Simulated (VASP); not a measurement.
Wanted: the native input for a VASP 6.6.1 run.

```yaml
Task: single point
Functional: PBEsol
Potentials_or_basis: VASP PAW PBE potentials, release 64 (Ni)
Cutoff: 520 eV
k_mesh: 22 × 22 × 22
Occupations: gaussian, width 0.1 eV
Spin: collinear spin, ferromagnetic start
Starting_moments: "[0.6] μB"
Dipole_correction: no
Further_INCAR_settings: ALGO = Fast; EDIFF = 1e-06; NBANDS = 15
```

The structure of Ni lies in POSCAR:

```
Ni
1.0
   -1.3349058909      1.3349058909      1.3349058909
    1.3349058909     -1.3349058909      1.3349058909
    1.3349058909      1.3349058909     -1.3349058909
Ni
1
Direct
    0.0000000000      0.0000000000      0.0000000000
```

This isn't the form of Ni at room conditions, which is fcc.

One way to write it, as run:

INCAR

```
SYSTEM = Ni
PREC     = Accurate       ! precision mode
ENCUT    = 520            ! plane-wave cutoff, eV
EDIFF    = 1E-6           ! SCF threshold, eV
ISMEAR   = 0              ! smearing method
SIGMA    = 0.1            ! smearing width, eV
LREAL    = .FALSE.        ! projectors in reciprocal space
LASPH    = .TRUE.         ! aspherical terms in the spheres
NELM     = 150            ! most SCF steps
ALGO     = Fast           ! electronic algorithm
ISIF     = 2              ! what is computed and relaxed
LWAVE    = .FALSE.        ! write WAVECAR
LCHARG   = .FALSE.        ! write CHGCAR
ISPIN    = 2              ! spin polarisation
MAGMOM   = 0.6            ! initial moments
LORBIT   = 11             ! projections on sites
LMAXMIX  = 4              ! l up to which the mixer works
GGA      = PS             ! functional
NBANDS   = 15             ! bands
```

KPOINTS

```
Automatic mesh
0
G
  22 22 22
  0 0 0
```

Potentials or basis: VASP PAW PBE potentials, release 64 (Ni).

The run is started by

```sh
$ cat potpaw_PBE.64/Ni/POTCAR > POTCAR
$ mpirun -np 1 vasp_std > vasp.out
```

It gave:

* Pressure: 25.6 GPa
* Net moment: 0.37 μB per cell
* Site moments: Ni +0.37 μB
* Valence electrons inside the program's atomic spheres: Ni 9.59

Caveat: the cell stands under pressure; the PAW data sets were made with another functional, which shifts forces and pressure a little.

Run time: 48 s on 1 thread of Intel(R) Xeon(R) 6975P-C (Granite Rapids) (shared host), peak memory 0.18 GiB.
